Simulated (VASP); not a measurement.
Set up this calculation in VASP 6.6.1, as the native input.

```yaml
Task: single point
Functional: PBE
Potentials_or_basis: VASP PAW PBE potentials, release 64 (Y_sv, Zn, C, N)
Cutoff: 520 eV
k_mesh: 6 × 6 × 10
Occupations: gaussian, width 0.1 eV
Spin: no spin polarisation
Dipole_correction: no
Further_INCAR_settings: ALGO = Normal; EDIFF = 1e-07; NBANDS = 40
```

The structure of YZnC4N4 lies in POSCAR:

```
YZnC4N4
1.0
    8.0549741358      0.0000000000      0.0000000000
    0.0000000000      8.0549741358      0.0000000000
    0.0000000000      0.0000000000      3.8854928110
Y Zn C N
1 1 4 4
Direct
    0.0000000000      0.0000000000      0.0000000000
    0.5000000000      0.5000000000      0.0000000000
    0.2195292482      0.7804707518      0.0000000000
    0.7804707518      0.2195292482      0.0000000000
    0.2195292482      0.2195292482      0.0000000000
    0.7804707518      0.7804707518      0.0000000000
    0.3219844959      0.6780155041      0.0000000000
    0.6780155041      0.3219844959      0.0000000000
    0.3219844959      0.3219844959      0.0000000000
    0.6780155041      0.6780155041      0.0000000000
```

One way to write it, as run:

INCAR

```
PREC = Accurate
ENCUT = 520
EDIFF = 1E-7
ISMEAR = 0
SIGMA = 0.1
LREAL = False
LASPH = True
NELM = 60
ALGO = Normal
ISIF = 2
LWAVE = False
LCHARG = False
GGA = PE
NBANDS = 40
```

KPOINTS

```
regular mesh
0
Gamma
  6 6 10
```

Potentials or basis: VASP PAW PBE potentials, release 64 (Y_sv, Zn, C, N).

Run with:

```sh
$ cat potpaw_PBE.64/Y_sv/POTCAR potpaw_PBE.64/Zn/POTCAR potpaw_PBE.64/C/POTCAR potpaw_PBE.64/N/POTCAR > POTCAR
$ mpirun -np 1 vasp_std > vasp.out
```

It gave:

- Pressure: 0.4 GPa
- Largest force: 0.410 eV/Å
- Band gap on the k mesh: zero (an odd number of electrons rules out a gap without spin polarisation)

Caveat: an odd number of electrons without spin polarisation forces a metal; a magnetic or distorted state may lie lower.

Run time: 15 min on 1 thread of Intel Xeon 8481C, with other jobs on the host, peak memory 0.75 GiB.
